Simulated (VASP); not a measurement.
# Ba4H5I4 (a cell with a defect) in VASP: further runs

Runs on Ba4H5I4 (a cell with a defect). Level: PBEsol. Tasks: single point, molecular dynamics.

All numbers are computed with VASP 6.6.1; they aren't measurements. Logs are shortened: lines on timing, memory, paths and dates and some standing lists are left out, and cuts for length are marked.

### 1 The cell of the first run

The cell holds a defect, 13 atoms: a = 6.754 Å, b = 6.754 Å, c = 7.800 Å, α = 90.00°, β = 90.00°, γ = 90.00°.

### 2 Single point, PBEsol

INCAR

```
PREC = Accurate
ENCUT = 400
EDIFF = 1E-6
ISMEAR = -1
SIGMA = 0.02
LREAL = F
LASPH = T
NELM = 120
ALGO = Normal
ISIF = 2
LWAVE = F
LCHARG = F
GGA = PS
NELECT = 72.0
NBANDS = 48
GGA_COMPAT = F
```

KPOINTS

```
Automatic mesh
0
Gamma
  1 1 1
```

POSCAR

```
Ba4H5I4
1.0
   -4.7758090000     -4.7758090000      0.0000000000
    4.7758090000     -4.7758090000      0.0000000000
    0.0000000000      0.0000000000      7.8002270000
Ba H I
4 5 4
Direct
    0.2371954155      0.7713666941      0.8340013694
    0.2023008039      0.2580400514      0.1372780561
    0.7591802771      0.2816276782      0.8232196319
    0.7625409643      0.7541863588      0.1819177826
    0.0125319082      0.5246336275      0.0033332363
    0.4571790874      0.4766522279     -0.0918819414
    0.4432966226      0.0411448615     -0.0398193540
   -0.0887179533      0.0176723985      0.0058972643
    0.8541589498      0.9816766123      0.5461123119
    0.2849360182      0.2356040621      0.6091745792
    0.3242696682      0.7798992799      0.3055680303
    0.7376760670      0.7682468038      0.6462760635
    0.8030053128      0.2206746543      0.3747583243
```

Potentials or basis: VASP PAW PBE potentials, release 64 (Ba_sv, H, I).

The run is started by

```sh
> cat potpaw_PBE.64/Ba_sv/POTCAR potpaw_PBE.64/H/POTCAR potpaw_PBE.64/I/POTCAR > POTCAR
> mpirun -np 1 vasp_gam > vasp.out
```

OUTCAR:

```text
PREC = Accurate
   ENCUT = 400
   EDIFF = 1E-6
   ISMEAR = -1
   LREAL = F
   LASPH = T
   NELM = 120
   ISIF = 2
   GGA = PS
   NELECT = 72.0

 ion  position               nearest neighbor table
   1  0.237  0.771  0.834-   7 2.50   6 2.55   5 2.61  10 3.61  12 3.68  12 3.68  11 3.73  10 4.03
                             2 4.06   4 4.20   2 4.20   4 4.47   3 4.62   3 4.72
   2  0.202  0.258  0.137-   5 2.44   7 2.59   8 2.75  13 3.28  11 3.58  10 3.73  11 3.85   3 3.87
                             1 4.06   1 4.20   4 4.49   3 4.49   4 4.53
   3  0.759  0.282  0.823-   8 2.50   6 2.52   5 2.76  13 3.53  12 3.57  10 3.63  12 3.73   2 3.87
                            10 3.94   4 4.24   2 4.49   4 4.53   1 4.62   1 4.72
   4  0.763  0.754  0.182-   8 2.46   5 2.68  11 3.12  13 3.50  12 3.63  13 3.91  11 3.92   1 4.20
                             3 4.24   1 4.47   2 4.49   3 4.53   2 4.53
   5  0.013  0.525  0.003-   2 2.44   1 2.61   4 2.68   3 2.76
   6  0.457  0.477  0.908-   3 2.52   1 2.55
   7  0.443  0.041  0.960-   1 2.50   2 2.59
   8  0.911  0.018  0.006-   4 2.46   3 2.50   2 2.75
   9  0.854  0.982  0.546-  12 1.82  13 2.12
  10  0.285  0.236  0.609-   1 3.61   3 3.63   2 3.73   3 3.94   1 4.03
  11  0.324  0.780  0.306-   4 3.12   2 3.58   1 3.73   2 3.85   4 3.92
  12  0.738  0.768  0.646-   9 1.82   3 3.57   4 3.63   1 3.68   1 3.68   3 3.73
  13  0.803  0.221  0.375-   9 2.12   2 3.28   4 3.50   3 3.53   4 3.91

  LATTYP: Found a simple tetragonal cell.
 ALAT       =     6.7540138591
 C/A-ratio  =     1.1549024273

  Lattice vectors:

 A1 = (  -4.7758090000,  -4.7758090000,   0.0000000000)
 A2 = (   4.7758090000,  -4.7758090000,   0.0000000000)
 A3 = (   0.0000000000,   0.0000000000,   7.8002270000)

Analysis of symmetry for initial positions (statically):
=====================================================================
 Subroutine PRICEL returns:
 Original cell was already a primitive cell.

 Routine SETGRP: Setting up the symmetry group for a
 simple tetragonal supercell.

 Subroutine GETGRP returns: Found  1 space group operations
 (whereof  1 operations were pure point group operations)
 out of a pool of 16 trial point group operations.

The static configuration has the point symmetry C_1 .

Analysis of symmetry for dynamics (positions and initial velocities):
=====================================================================
 Subroutine PRICEL returns:
 Original cell was already a primitive cell.

 Routine SETGRP: Setting up the symmetry group for a
 simple tetragonal supercell.

 Subroutine GETGRP returns: Found  1 space group operations
 (whereof  1 operations were pure point group operations)
 out of a pool of 16 trial point group operations.

The dynamic configuration has the point symmetry C_1 .

 Subroutine INISYM returns: Found  1 space group operations
 (whereof  1 operations are pure point group operations),
 and found     1 'primitive' translations

----------------------------------------------------------------------------------------

                                     Primitive cell

  volume of cell :     355.8206

  direct lattice vectors                    reciprocal lattice vectors
    -4.775809000 -4.775809000  0.000000000    -0.104694304 -0.104694304  0.000000000
     4.775809000 -4.775809000  0.000000000     0.104694304 -0.104694304  0.000000000
     0.000000000  0.000000000  7.800227000     0.000000000  0.000000000  0.128201397

  length of vectors
     6.754013859  6.754013859  7.800227000     0.148060105  0.148060105  0.128201397

  position of ions in fractional coordinates (direct lattice)
     0.237195415  0.771366694  0.834001369
     0.202300804  0.258040051  0.137278056
     0.759180277  0.281627678  0.823219632
     0.762540964  0.754186359  0.181917783
     0.012531908  0.524633628  0.003333236
     0.457179087  0.476652228  0.908118059
     0.443296623  0.041144862  0.960180646
     0.911282047  0.017672398  0.005897264
     0.854158950  0.981676612  0.546112312
     0.284936018  0.235604062  0.609174579
     0.324269668  0.779899280  0.305568030
     0.737676067  0.768246804  0.646276063
     0.803005313  0.220674654  0.374758324

  ion indices of the primitive-cell ions
   primitive index   ion index
                 1           1
                 2           2
                 3           3
                 4           4
                 5           5
                 6           6
                 7           7
                 8           8
                 9           9
                10          10
                11          11
                12          12
                13          13

----------------------------------------------------------------------------------------

 KPOINTS: Automatic mesh

Automatic generation of k-mesh.
 Grid dimensions read from file:
 generate k-points for:    1    1    1

 Generating k-lattice:

  Cartesian coordinates                     Fractional coordinates (reciprocal lattice)
    -0.104694304 -0.104694304  0.000000000     1.000000000  0.000000000  0.000000000
     0.104694304 -0.104694304  0.000000000     0.000000000  1.000000000  0.000000000
     0.000000000  0.000000000  0.128201397     0.000000000  0.000000000  1.000000000

  Length of vectors
     0.148060105  0.148060105  0.128201397

  Shift w.r.t. Gamma in fractional coordinates (k-lattice)
     0.000000000  0.000000000  0.000000000

 Subroutine IBZKPT returns following result:
 ===========================================

 Found      1 irreducible k-points:

 Following reciprocal coordinates:
            Coordinates               Weight
  0.000000  0.000000  0.000000      1.000000
   k-points           NKPTS =      1   k-points in BZ     NKDIM =      1   number of bands    NBANDS=     48
   number of dos      NEDOS =    301   number of ions     NIONS =     13
   total plane-waves  NPLWV = 124416
   dimension x,y,z NGX =    48 NGY =   48 NGZ =   54
   dimension x,y,z NGXF=    96 NGYF=   96 NGZF=  108
   ions per type =               4   5   4
   NGX,Y,Z   is equivalent  to a cutoff of  11.81, 11.81, 11.51 a.u.
   NGXF,Y,Z  is equivalent  to a cutoff of  23.63, 23.63, 23.02 a.u.
 SYSTEM =  unknown system
   PREC   = accura    normal or accurate (medium, high low for compatibility)
   ISTART =      0    job   : 0-new  1-cont  2-samecut
   ICHARG =      2    charge: 1-file 2-atom 10-const
   ISPIN  =      1    spin polarized calculation?
   LNONCOLLINEAR =      F non collinear calculations
   LSORBIT =      F    spin-orbit coupling
   LASPH  =      T    aspherical Exc in radial PAW
   ENCUT  =  400.0 eV  29.40 Ry    5.42 a.u.  11.01 11.01 12.72*2*pi/ulx,y,z
   NELM   =    120;   NELMIN=  2; NELMDL= -5     # of ELM steps
   EDIFF  = 0.1E-05   stopping-criterion for ELM
   LREAL  =      F    real-space projection
   EDIFFG = 0.1E-04   stopping-criterion for IOM
   NSW    =      0    number of steps for IOM
   IBRION =     -1    ionic relax: 0-MD 1-quasi-New 2-CG
   NFREE  =      0    steps in history (QN), initial steepest desc. (CG)
   ISIF   =      2    stress and relaxation
   ISYM   =      2    0-nonsym 1-usesym 2-fastsym
   POTIM  = 0.5000    time-step for ionic-motion
   TEBEG  =    0.0;   TEEND  =   0.0 temperature during run
   PSTRESS=    0.0 pullay stress
   NELECT =      72.0000    total number of electrons
   NUPDOWN=      -1.0000    fix difference up-down
   EMIN   =  10.00;   EMAX   =-10.00  energy-range for DOS
   EFERMI =   0.00;   METHOD = LEGACY
   ISMEAR =    -1;   SIGMA  =   0.02  broadening in eV -4-tet -1-fermi 0-gaus
   EFERMI_NEDOS =   21; number of points for ismear=-14 and -15
   IALGO  =     38    algorithm
   IMIX   =      4    mixing-type and parameters
     AMIX     =   0.40;   BMIX     =  1.00
     AMIX_MAG =   1.60;   BMIX_MAG =  1.00
  volume/ion in A,a.u.               =      27.37       184.71
  Fermi-wavevector in a.u.,A,eV,Ry     =   0.961115  1.816244 12.568269  0.923742
  Thomas-Fermi vector in A             =   2.090458
   LORBIT       =      0    0 simple, 1 ext, 2 COOP (PROOUT), +10 PAW based schemes
   GGA     = PS    functional components
   LHFCALC =     F    Hartree Fock is set to
   AEXX    =    0.0000 exact exchange contribution
   IVDW    =     0    specifies the selected vdW correction
   LEPSILON=     F    determine dielectric tensor
   LRPA    =     F    only Hartree local field effects (RPA)
 non-spin polarized calculation
  energy-cutoff  :      400.00
  volume of cell :      355.82
 maximum number of plane-waves:      3225
 NGX is ok and might be reduce to    48
   NGX = 23   NGY = 23   NGZ = 25

 number of electron      72.0000000 magnetization

 Free energy of the ion-electron system (eV)
  ---------------------------------------------------
  ext. energy  EPLUGINS =         0.00000000
  ---------------------------------------------------
  free energy    TOTEN  =       -45.61948785 eV

  energy without entropy =      -45.61948785  energy(sigma->0) =      -45.61948785

 E-fermi :   2.2841     XC(G=0):  -8.5057

 val. band max:        1.7916315431   @ k =   0.0000   0.0000   0.0000
 cond. band min:       4.1299215839   @ k =   0.0000   0.0000   0.0000
 fundamental gap:      2.3382900408
 Fermi energy:         2.2841459415

 k-point     1 :       0.0000    0.0000    0.0000
  band No.  band energies     occupation
      1     -24.9044      2.00000
      2     -24.6515      2.00000
      3     -24.5067      2.00000
      4     -24.4246      2.00000
      5     -11.3641      2.00000
      6     -10.5215      2.00000
      7     -10.4959      2.00000
      8     -10.1992      2.00000
      9     -10.1324      2.00000
     10     -10.1082      2.00000
     11      -9.9610      2.00000
     12      -9.8696      2.00000
     13      -9.8456      2.00000
     14      -9.7970      2.00000
     15      -9.7510      2.00000
     16      -9.6102      2.00000
     17      -9.5084      2.00000
     18      -9.3753      2.00000
     19      -9.1768      2.00000
     20      -8.8245      2.00000
     21      -3.8558      2.00000
     22      -1.1936      2.00000
     23      -0.9672      2.00000
     24      -0.4737      2.00000
     25      -0.3115      2.00000
     26      -0.1140      2.00000
     27       0.0247      2.00000
     28       0.1321      2.00000
     29       0.5560      2.00000
     30       0.6328      2.00000
     31       0.6453      2.00000
     32       0.7436      2.00000
     33       1.1754      2.00000
     34       1.3667      2.00000
     35       1.4882      2.00000
     36       1.7916      2.00000
     37       4.1299      0.00000
     38       4.7665      0.00000
     39       4.9549      0.00000
     40       5.3315      0.00000
     41       5.3883      0.00000
     42       5.7211      0.00000
     43       5.8614      0.00000
     44       6.3789      0.00000
     45       6.5385      0.00000
     46       6.7372      0.00000
     47       7.0271      0.00000
     48       7.2797      0.00000

------------------------ aborting loop because EDIFF is reached ----------------------------------------

  FORCE on cell =-STRESS in cart. coord.  units (eV):
  Direction    XX          YY          ZZ          XY          YZ          ZX
  --------------------------------------------------------------------------------------
  -------------------------------------------------------------------------------------
  Total       -4.9148021     -6.7310779      3.0045541      2.1577194     -0.4975715      0.8129310
  in kB      -22.1302074    -30.3084735     13.5288063      9.7157069     -2.2404485      3.6604386
  external PRESSURE =     -12.9699582 kB  Pullay stress =       0.0000000 kB

 VOLUME and BASIS-vectors are now :
 -----------------------------------------------------------------------------
  energy-cutoff  :      400.00
  volume of cell :      355.82
      direct lattice vectors                 reciprocal lattice vectors
    -4.775809000 -4.775809000  0.000000000    -0.104694304 -0.104694304  0.000000000
     4.775809000 -4.775809000  0.000000000     0.104694304 -0.104694304  0.000000000
     0.000000000  0.000000000  7.800227000     0.000000000  0.000000000  0.128201397

 POSITION                                       TOTAL-FORCE (eV/Angst)
 -----------------------------------------------------------------------------------
      2.55110     -4.81670      6.50540         0.122067      0.035430     -0.428282
      0.26620     -2.19850      1.07080        -1.005042     -0.901083      0.313187
     -2.28070     -4.97070      6.42130         0.220594      0.658389     -0.037944
     -0.03990     -7.24360      1.41900        -0.323658     -0.083332     -1.095893
      2.44570     -2.56540      0.02600         0.586727      0.226663     -0.159778
      0.09300     -4.45980      7.08353         0.024872     -0.403671      0.517269
     -1.92060     -2.31360      7.48963        -0.396692     -0.361554      0.150330
     -4.26771     -4.43651      0.04600        -0.431904     -0.343676     -0.069839
      0.60900     -8.76760      4.25980         0.274052      0.302858     -0.223301
     -0.23560     -2.48600      4.75170         0.101969     -0.040187      0.500490
      2.17600     -5.27330      2.38350         0.669532      0.838356      0.728038
      0.14600     -7.19200      5.04110        -0.120171     -0.183068      0.178629
     -2.78110     -4.88890      2.92320         0.277654      0.254875     -0.372905
 -----------------------------------------------------------------------------------
    total drift:                               -0.000485     -0.000599     -0.000280

  FREE ENERGIE OF THE ION-ELECTRON SYSTEM (eV)
  ---------------------------------------------------
  free  energy   TOTEN  =       -45.6194878536 eV

  energy  without entropy=      -45.6194878535  energy(sigma->0) =      -45.61948785
```

It took 27 s on 1 thread of Intel Xeon Platinum 8375C at 2.90GHz (Ice Lake), shared host; peak memory 0.32 GiB.

What came out:

* Free energy: -45.6195 eV
* Largest force: 1.386 eV/Å

Forces on the atoms (eV/Å):
```
Ba   0.122  0.035 -0.428
Ba  -1.005 -0.901  0.313
Ba   0.221  0.658 -0.038
Ba  -0.324 -0.083 -1.096
H    0.587  0.227 -0.160
H    0.025 -0.404  0.517
H   -0.397 -0.362  0.150
H   -0.432 -0.344 -0.070
H    0.274  0.303 -0.223
I    0.102 -0.040  0.500
I    0.670  0.838  0.728
I   -0.120 -0.183  0.179
I    0.278  0.255 -0.373
```

Caveat: the k points lie up to 0.93 Å⁻¹ apart; the cell carries a net charge on a neutralising background, which shifts energy and pressure; the cell is charged against a uniform background, so pressure and absolute levels hang on convention; the atoms stand as in a frame of molecular dynamics; the PAW data sets were made with another functional, which shifts forces and pressure a little; spin-orbit coupling is left out, which moves the levels of the heavy elements.

### 3 Single point, PBEsol

INCAR

```
SYSTEM = Ba4H5I4
PREC = Accurate ; ENCUT = 400
EDIFF = 1E-6 ; ISMEAR = -1
SIGMA = 0.02 ; LREAL = .False.
LASPH = .True. ; NELM = 120
ALGO = Normal ; ISIF = 2
LWAVE = .False. ; LCHARG = .False.
GGA = PS ; NBANDS = 48
NELECT = 72.0 ; GGA_COMPAT = .False.
```

KPOINTS

```
Automatic mesh
0
Gamma
  1 1 1
  0 0 0
```

POSCAR

```
Ba4H5I4
1.0
   -4.7758090000     -4.7758090000      0.0000000000
    4.7758090000     -4.7758090000      0.0000000000
    0.0000000000      0.0000000000      7.8002270000
Ba H I
4 5 4
Direct
    0.2607306951      0.8104386084      0.8149378217
    0.2006047562      0.2889876877      0.1136377185
    0.7562174283      0.2846324047      0.8139506709
    0.7837834386      0.7688540308      0.1659823490
   -0.0131705435      0.5709399182     -0.0265120489
    0.5586802152      0.5697149949      0.0151790454
    0.5115677784      0.1023805600      0.0004102445
   -0.0484420545      0.0440658326     -0.0492934372
    0.9598687887      0.9044855018      0.5056904113
    0.2646043843      0.2468063526      0.5952390873
    0.3114969631      0.8040836641      0.2986195145
    0.7389323987      0.7740678072      0.6482503650
    0.8163014894      0.2600606515      0.3574895961
```

Potentials or basis: VASP PAW PBE potentials, release 64 (Ba_sv, H, I).

The run is started by

```sh
> cat potpaw_PBE.64/Ba_sv/POTCAR potpaw_PBE.64/H/POTCAR potpaw_PBE.64/I/POTCAR > POTCAR
> mpirun -np 1 vasp_gam > vasp.out
```

Run time: 32 s. Hardware: 1 thread of Intel Xeon Platinum 8375C at 2.90GHz (Ice Lake), shared host; peak memory 0.32 GiB.

The run converged. Its results:

| Item | Value |
| --- | --- |
| Free energy | -45.2850 eV |
| Largest force | 1.621 eV/Å |

Forces in eV/Å, atoms in the order of the input:
```
Ba   0.105  0.123  0.421
Ba  -0.615 -1.004  0.285
Ba   0.906  0.124 -0.260
Ba   0.411 -0.757 -0.065
H   -0.354 -0.097 -0.344
H    0.242  0.631 -0.752
H   -0.379  0.492 -0.145
H   -0.890 -0.075  0.344
H    0.340  1.054  0.339
I   -0.048 -0.399  0.921
I    0.520  0.702  0.518
I   -0.603 -1.226 -0.873
I    0.366  0.431 -0.389
```

Levels at points of the mesh, in eV from the Fermi level:
| k point | band 32 | band 33 | band 34 | band 35 | band 36 | band 37 | band 38 | band 39 | band 40 | band 41 |
| --- | --- | --- | --- | --- | --- | --- | --- | --- | --- | --- |
| (0.00, 0.00, 0.00) | -1.47 | -1.41 | -1.12 | -0.73 | -0.56 | 0.88 | 2.60 | 2.68 | 2.89 | 3.00 |

Caveat: the k points lie up to 0.93 Å⁻¹ apart; the cell carries a net charge on a neutralising background, which shifts energy and pressure; the cell is charged against a uniform background, so pressure and absolute levels hang on convention; the atoms stand as in a frame of molecular dynamics; the PAW data sets were made with another functional, which shifts forces and pressure a little; spin-orbit coupling is left out, which moves the levels of the heavy elements.

### 4 Molecular dynamics, PBEsol

INCAR

```
SYSTEM = Ba4H5I4
PREC = Normal
ENCUT = 350
EDIFF = 1E-5
ISMEAR = -1
SIGMA = 0.02
LREAL = .FALSE.
LASPH = .TRUE.
NELM = 120
ALGO = Normal
ISIF = 2
LWAVE = .FALSE.
LCHARG = .FALSE.
GGA = PS
NBANDS = 48
NELECT = 72.0
IBRION = 0
NSW = 40
POTIM = 0.5
TEBEG = 1260.0
TEEND = 1260.0
ISYM = 0
NELMIN = 4
RANDOM_SEED = 511926 0 0
MDALGO = 3
LANGEVIN_GAMMA = 20 20 20
GGA_COMPAT = .FALSE.
MAXMIX = 40
```

KPOINTS

```
Automatic mesh
0
G
  1 1 1
  0 0 0
```

POSCAR

```
Ba4H5I4
1.0
   -4.7758090000     -4.7758090000      0.0000000000
    4.7758090000     -4.7758090000      0.0000000000
    0.0000000000      0.0000000000      7.8002270000
Ba H I
4 5 4
Direct
    0.2449788300      0.7717884400      0.8486648400
    0.1798140200      0.2452972200      0.1686641700
    0.7105744200      0.2750624900      0.8362966200
    0.7336622700      0.7306278100      0.1513760800
   -0.0498157000      0.4863006200     -0.0022045400
    0.4532933000      0.4568904100     -0.0066611400
    0.5079551300     -0.0314221400      0.0033652500
   -0.0326946500     -0.0015551600     -0.0088323700
    0.7335458500      0.9829425400      0.5284250000
    0.3001154600      0.2111807500      0.6369879400
    0.2779055500      0.7731149200      0.3125603200
    0.7100255500      0.7449830700      0.6306012600
    0.7415268900      0.2023022700      0.3686247500
```

The run is started by

```sh
> cat potpaw_PBE.64/Ba_sv/POTCAR potpaw_PBE.64/H/POTCAR potpaw_PBE.64/I/POTCAR > POTCAR
> mpirun -np 1 vasp_gam > vasp.out
```

It took 4.8 min on 1 thread of Intel Xeon Platinum 8375C at 2.90GHz (Ice Lake), shared host; peak memory 0.2 GiB.

Caveat: the k points lie up to 0.93 Å⁻¹ apart; the cell carries a net charge on a neutralising background, which shifts energy and pressure; the cell is charged against a uniform background, so pressure and absolute levels hang on convention; the PAW data sets were made with another functional, which shifts forces and pressure a little; spin-orbit coupling is left out, which moves the levels of the heavy elements.
